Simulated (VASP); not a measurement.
# MoS2 in VASP: notebook

MoS2 is run at these levels: PBE+D3(BJ); tasks: single point.

All numbers are computed with VASP 6.6.1; they aren't measurements. Logs are shortened: lines on timing, memory, paths and dates and some standing lists are left out, and cuts for length are marked.

### Step 1. The cell of the first run

The cell holds a slab with vacuum, 3 atoms: a = 3.239 Å, b = 3.239 Å, c = 32.000 Å, α = 90.00°, β = 90.00°, γ = 120.00°.

### Step 2. Single point, PBE+D3(BJ)

INCAR

```
SYSTEM = MoS2
PREC = Accurate ; ENCUT = 400
EDIFF = 1E-6 ; ISMEAR = 0
SIGMA = 0.1 ; LREAL = .FALSE.
LASPH = .TRUE. ; NELM = 120
ALGO = Normal ; ISIF = 2
LWAVE = .FALSE. ; LCHARG = .FALSE.
LDIPOL = .TRUE. ; IDIPOL = 3
DIPOL = 0.5 0.5 0.500 ; GGA = PE
IVDW = 12 ; NBANDS = 20
GGA_COMPAT = .FALSE. ; NELMDL = -8
```

KPOINTS

```
Automatic mesh
0
G
  15 15 1
  0 0 0
```

POSCAR

```
MoS2
1.0
    3.2390000000      0.0000000000      0.0000000000
   -1.6195000000      2.8050562829      0.0000000000
    0.0000000000      0.0000000000     32.0000000000
Mo S
1 2
Direct
    0.0000000000      0.0000000000      0.5000000000
    0.3333333333      0.6666666667      0.5492031250
    0.6666666667      0.3333333333      0.4507968750
```

Potentials or basis: VASP PAW PBE potentials, release 64 (Mo_sv, S).

Launch:

```sh
> cat potpaw_PBE.64/Mo_sv/POTCAR potpaw_PBE.64/S/POTCAR > POTCAR
> mpirun -np 1 vasp_std > vasp.out
```

OUTCAR:

```text
SYSTEM = MoS2
   PREC = Accurate
   ENCUT = 400
   EDIFF = 1E-6
   ISMEAR = 0
   LREAL = .FALSE.
   LASPH = .TRUE.
   NELM = 120
   ISIF = 2
   GGA = PE
   IVDW = 12
   NELMDL = -8
 IVDW          = 12

 ion  position               nearest neighbor table
   1  0.000  0.000  0.500-   2 2.44   3 2.44   3 2.44   2 2.44   3 2.44   2 2.44
   2  0.333  0.667  0.549-   1 2.44   1 2.44   1 2.44
   3  0.667  0.333  0.451-   1 2.44   1 2.44   1 2.44

  LATTYP: Found a hexagonal cell.
 ALAT       =     3.2390000000
 C/A-ratio  =     9.8795924668

  Lattice vectors:

 A1 = (   3.2390000000,   0.0000000000,   0.0000000000)
 A2 = (  -1.6195000000,   2.8050562829,   0.0000000000)
 A3 = (   0.0000000000,   0.0000000000,  32.0000000000)

Analysis of symmetry for initial positions (statically):
=====================================================================
 Subroutine PRICEL returns:
 Original cell was already a primitive cell.

 Routine SETGRP: Setting up the symmetry group for a
 hexagonal supercell.

 Subroutine GETGRP returns: Found 12 space group operations
 (whereof 12 operations were pure point group operations)
 out of a pool of 24 trial point group operations.

The static configuration has the point symmetry D_3d.

Analysis of symmetry for dynamics (positions and initial velocities):
=====================================================================
 Subroutine PRICEL returns:
 Original cell was already a primitive cell.

 Routine SETGRP: Setting up the symmetry group for a
 hexagonal supercell.

 Subroutine GETGRP returns: Found 12 space group operations
 (whereof 12 operations were pure point group operations)
 out of a pool of 24 trial point group operations.

The dynamic configuration has the point symmetry D_3d.

 Subroutine INISYM returns: Found 12 space group operations
 (whereof 12 operations are pure point group operations),
 and found     1 'primitive' translations

----------------------------------------------------------------------------------------

                                     Primitive cell

  volume of cell :     290.7385

  direct lattice vectors                    reciprocal lattice vectors
     3.239000000  0.000000000  0.000000000     0.308737265  0.178249543  0.000000000
    -1.619500000  2.805056283  0.000000000     0.000000000  0.356499086  0.000000000
     0.000000000  0.000000000 32.000000000     0.000000000  0.000000000  0.031250000

  length of vectors
[... 89 lines left out ...]
   NFREE  =      0    steps in history (QN), initial steepest desc. (CG)
   ISIF   =      2    stress and relaxation
   ISYM   =      2    0-nonsym 1-usesym 2-fastsym
   POTIM  = 0.5000    time-step for ionic-motion
   TEBEG  =    0.0;   TEEND  =   0.0 temperature during run
   PSTRESS=    0.0 pullay stress
   NELECT =      26.0000    total number of electrons
   NUPDOWN=      -1.0000    fix difference up-down
   EMIN   =  10.00;   EMAX   =-10.00  energy-range for DOS
   EFERMI =   0.00;   METHOD = LEGACY
   ISMEAR =     0;   SIGMA  =   0.10  broadening in eV -4-tet -1-fermi 0-gaus
   EFERMI_NEDOS =   21; number of points for ismear=-14 and -15
   IALGO  =     38    algorithm
   IMIX   =      4    mixing-type and parameters
     AMIX     =   0.40;   BMIX     =  1.00
     AMIX_MAG =   1.60;   BMIX_MAG =  1.00
  volume/ion in A,a.u.               =      96.91       654.00
  Fermi-wavevector in a.u.,A,eV,Ry     =   0.732091  1.383452  7.292142  0.535957
  Thomas-Fermi vector in A             =   1.824469
   LORBIT       =      0    0 simple, 1 ext, 2 COOP (PROOUT), +10 PAW based schemes
   GGA     = PE    functional components
   LHFCALC =     F    Hartree Fock is set to
   AEXX    =    0.0000 exact exchange contribution
   IVDW    =    12    specifies the selected vdW correction
   LEPSILON=     F    determine dielectric tensor
   LRPA    =     F    only Hartree local field effects (RPA)
 non-spin polarized calculation
 Gauss-broadening in eV      SIGMA  =   0.10
  energy-cutoff  :      400.00
  volume of cell :      290.74
 maximum number of plane-waves:      5319
 NGX is ok and might be reduce to    24
   NGX = 11   NGY = 11   NGZ =105

 number of electron      26.0000004 magnetization

 dipolmoment           0.000000      0.000000     -0.000000 electrons x Angstroem

 Free energy of the ion-electron system (eV)
  ---------------------------------------------------
  ext. energy  EPLUGINS =         0.00000000
  ---------------------------------------------------
  free energy    TOTEN  =       -20.99893778 eV

  energy without entropy =      -20.99129549  energy(sigma->0) =      -20.99511664

 E-fermi :  -2.7354     XC(G=0):  -2.3871

 val. band max:       -2.8107880477   @ k =   0.0667   0.0000   0.0000
 cond. band min:      -2.6938894835   @ k =   0.2667   0.2667   0.0000
 fundamental gap:      0.1168985641
 Fermi energy:        -2.7353664089

 k-point     1 :       0.0000    0.0000    0.0000
  band No.  band energies     occupation
      1     -64.6130      2.00000
      2     -38.6163      2.00000
      3     -38.6146      2.00000
      4     -38.6146      2.00000
      5     -17.3699      2.00000
      6     -16.2540      2.00000
[... 541 lines left out ...]
     19       3.9781      0.00000
     20       5.5982      0.00000

 [... further k-points ...]

------------------------ aborting loop because EDIFF is reached ----------------------------------------

 vacuum level on the upper side and lower side of the slab       (xc-potential included)        -0.008        -0.008

 Edisp (eV)   -0.90720

 E8    (eV) :    -0.3935

  FORCE on cell =-STRESS in cart. coord.  units (eV):
  Direction    XX          YY          ZZ          XY          YZ          ZX
  --------------------------------------------------------------------------------------
  -------------------------------------------------------------------------------------
  Total      -2.10081    -2.10081    -1.14581    -0.00000     0.00000     0.00000
  in kB     -11.57699   -11.57699    -6.31424    -0.00000     0.00000     0.00000
  external pressure =       -9.82 kB  Pullay stress =        0.00 kB

 VOLUME and BASIS-vectors are now :
 -----------------------------------------------------------------------------
  energy-cutoff  :      400.00
  volume of cell :      290.74
      direct lattice vectors                 reciprocal lattice vectors
     3.239000000  0.000000000  0.000000000     0.308737265  0.178249543  0.000000000
    -1.619500000  2.805056283  0.000000000     0.000000000  0.356499086  0.000000000
     0.000000000  0.000000000 32.000000000     0.000000000  0.000000000  0.031250000

 POSITION                                       TOTAL-FORCE (eV/Angst)
 -----------------------------------------------------------------------------------
      0.00000      0.00000     16.00000        -0.000000      0.000000      0.000000
     -0.00000      1.87004     17.57450         0.000000     -0.000000     -0.324724
      1.61950      0.93502     14.42550        -0.000000     -0.000000      0.324724
 -----------------------------------------------------------------------------------
    total drift:                                0.000000     -0.000000      0.000000

  FREE ENERGIE OF THE ION-ELECTRON SYSTEM (eV)
  ---------------------------------------------------
  free  energy   TOTEN  =       -21.9061336607 eV

  energy  without entropy=      -21.8984913726  energy(sigma->0) =      -21.90231252

 vacuum level on the upper side and lower side of the slab         2.357         2.357
```

It took 2.5 min on 1 thread of Intel Xeon 8481C, shared host; peak memory 0.37 GiB.

What came out:

```
Free energy                : -21.9061 eV
Largest force              : 0.325 eV/Å
Band gap on the k mesh     : zero (bands 13 and 14 overlap by 0.83 eV)
Dispersion energy per atom : -0.302 eV
```

Forces on the atoms (eV/Å):
```
Mo   0.000  0.000  0.000
S    0.000  0.000 -0.325
S    0.000  0.000  0.325
```

### Step 3. Single point, PBE+D3(BJ)

This run uses another cell than the first one.

INCAR

```
SYSTEM = MoS2
PREC = Accurate
ENCUT = 400
EDIFF = 1E-6
ISMEAR = 0
SIGMA = 0.1
LREAL = .FALSE.
LASPH = .TRUE.
NELM = 120
ALGO = Normal
ISIF = 2
LWAVE = .FALSE.
LCHARG = .FALSE.
LDIPOL = .TRUE.
IDIPOL = 3
DIPOL = 0.5 0.5 0.500
GGA = PE
IVDW = 12
NBANDS = 20
GGA_COMPAT = .FALSE.
NELMDL = -8
```

KPOINTS

```
regular mesh
0
G
  15 15 1
  0 0 0
```

POSCAR

```
MoS2
1.0
    3.1350000000      0.0000000000      0.0000000000
   -1.5675000000      2.7149896409      0.0000000000
    0.0000000000      0.0000000000     32.0000000000
Mo S
1 2
Direct
    0.0000000000      0.0000000000      0.5000000000
    0.3333333333      0.6666666667      0.5481093750
    0.6666666667      0.3333333333      0.4518906250
```

Potentials or basis: VASP PAW PBE potentials, release 64 (Mo_sv, S).

Launch:

```sh
> cat potpaw_PBE.64/Mo_sv/POTCAR potpaw_PBE.64/S/POTCAR > POTCAR
> mpirun -np 1 vasp_std > vasp.out
```

It used 180 s of CPU time on 1 thread of Intel Xeon 8481C, on a shared host.

It converged, with:

- Free energy: -21.8841 eV
- Largest force: 1.108 eV/Å
- Band gap on the k mesh: zero (bands 13 and 14 overlap by 0.75 eV)
- Dispersion energy per atom: -0.326 eV

Forces in eV/Å, atoms in the order of the input:
```
Mo   0.000  0.000  0.000
S    0.000  0.000  1.108
S    0.000  0.000 -1.108
```

Levels at points of the mesh, in eV from the Fermi level:
```tsv
k point	band 9	band 10	band 11	band 12	band 13	band 14	band 15	band 16	band 17	band 18
(0.00, 0.00, 0.00)	-4.24	-3.14	-1.09	-1.09	-1.00	-0.27	-0.27	3.43	3.43	4.49
```

### Step 4. Single point, PBE+D3(BJ)

This run uses another cell than the first one.

INCAR

```
PREC     = Accurate       # precision mode
ENCUT    = 400            # plane-wave cutoff, eV
EDIFF    = 1E-6           # SCF threshold, eV
ISMEAR   = 0              # smearing method
SIGMA    = 0.1            # smearing width, eV
LREAL    = False          # projectors in reciprocal space
LASPH    = True           # aspherical terms in the spheres
NELM     = 120            # most SCF steps
ALGO     = Normal         # electronic algorithm
ISIF     = 2              # what is computed and relaxed
LWAVE    = False          # write WAVECAR
LCHARG   = True           # write CHGCAR
LDIPOL   = True         
IDIPOL   = 3            
DIPOL    = 0.5 0.5 0.500
GGA      = PE             # functional
IVDW     = 12             # dispersion correction
LELF     = True           # ELF
LVHAR    = True         
LVACPOTAV= True         
NBANDS   = 20             # bands
GGA_COMPAT= False        
NELMDL   = -8
```

KPOINTS

```
Automatic mesh
0
Gamma
  15 15 1
```

POSCAR

```
MoS2
1.0
    3.1870000000      0.0000000000      0.0000000000
   -1.5935000000      2.7600229619      0.0000000000
    0.0000000000      0.0000000000     32.0000000000
Mo S
1 2
Direct
    0.0000000000      0.0000000000      0.5000000000
    0.3333333333      0.6666666667      0.5481093750
    0.6666666667      0.3333333333      0.4518906250
```

Launch:

```sh
> cat potpaw_PBE.64/Mo_sv/POTCAR potpaw_PBE.64/S/POTCAR > POTCAR
> mpirun -np 1 vasp_std > vasp.out
```

Run time: 3.6 min. Hardware: 1 thread of Intel Xeon 8481C, shared host; peak memory 0.36 GiB.

Results (log left out):

```yaml
Free_energy: -21.9236 eV
Largest_force: 0.614 eV/Å
Band_gap_on_the_k_mesh: zero (bands 13 and 14 overlap by 0.87 eV)
Dispersion_energy_per_atom: -0.315 eV
Work_function_of_the_upper_face: 5.02 eV
Work_function_of_the_lower_face: 5.02 eV
```

Forces in eV/Å, atoms in the order of the input:
```
Mo   0.000  0.000  0.000
S    0.000  0.000  0.614
S    0.000  0.000 -0.614
```

Levels at points of the mesh, in eV from the Fermi level:
```tsv
k point	band 11	band 12	band 13	band 14	band 15	band 16
(0.00, 0.00, 0.00)	-1.07	-1.07	-0.83	-0.36	-0.36	3.31
```

### Step 5. Single point, PBE+D3(BJ)

This run uses another cell than the first one.

INCAR

```
SYSTEM = MoS2
  PREC = Accurate
  ENCUT = 400
  EDIFF = 1E-6
  ISMEAR = 0
  SIGMA = 0.1
  LREAL = .False.
  LASPH = .True.
  NELM = 120
  ALGO = Normal
  ISIF = 2
  LWAVE = .False.
  LCHARG = .False.
  LDIPOL = .True.
  IDIPOL = 3
  DIPOL = 0.5 0.5 0.500
  GGA = PE
  IVDW = 12
  NBANDS = 20
  GGA_COMPAT = .False.
  NELMDL = -8
```

KPOINTS

```
regular mesh
0
Gamma
  15 15 1
  0 0 0
```

POSCAR

```
MoS2
1.0
    3.1870000000      0.0000000000      0.0000000000
   -1.5935000000      2.7600229619      0.0000000000
    0.0000000000      0.0000000000     32.0000000000
Mo S
1 2
Direct
    0.0000000000      0.0000000000      0.5000000000
    0.3333333333      0.6666666667      0.5470312500
    0.6666666667      0.3333333333      0.4529687500
```

Launch:

```sh
> cat potpaw_PBE.64/Mo_sv/POTCAR potpaw_PBE.64/S/POTCAR > POTCAR
> mpirun -np 1 vasp_std > vasp.out
```

Run time: 3.3 min. Hardware: 1 thread of Intel Xeon 8481C, shared host; peak memory 0.36 GiB.

It converged, with:

```yaml
Free_energy: -21.8613 eV
Largest_force: 1.199 eV/Å
Band_gap_on_the_k_mesh: zero (bands 13 and 14 overlap by 0.95 eV)
Dispersion_energy_per_atom: -0.317 eV
```

Forces in eV/Å, atoms in the order of the input:
```
Mo   0.000  0.000  0.000
S    0.000  0.000  1.199
S    0.000  0.000 -1.199
```

Levels at points of the mesh, in eV from the Fermi level:
```tsv
k point	band 9	band 10	band 11	band 12	band 13	band 14	band 15	band 16	band 17	band 18
(0.00, 0.00, 0.00)	-4.42	-2.95	-1.15	-1.15	-0.72	-0.44	-0.44	3.45	3.45	4.52
```

(Part 1 of 2 ends here.)

The gap in the log of VASP goes by the Fermi energy; the results here count the filled bands.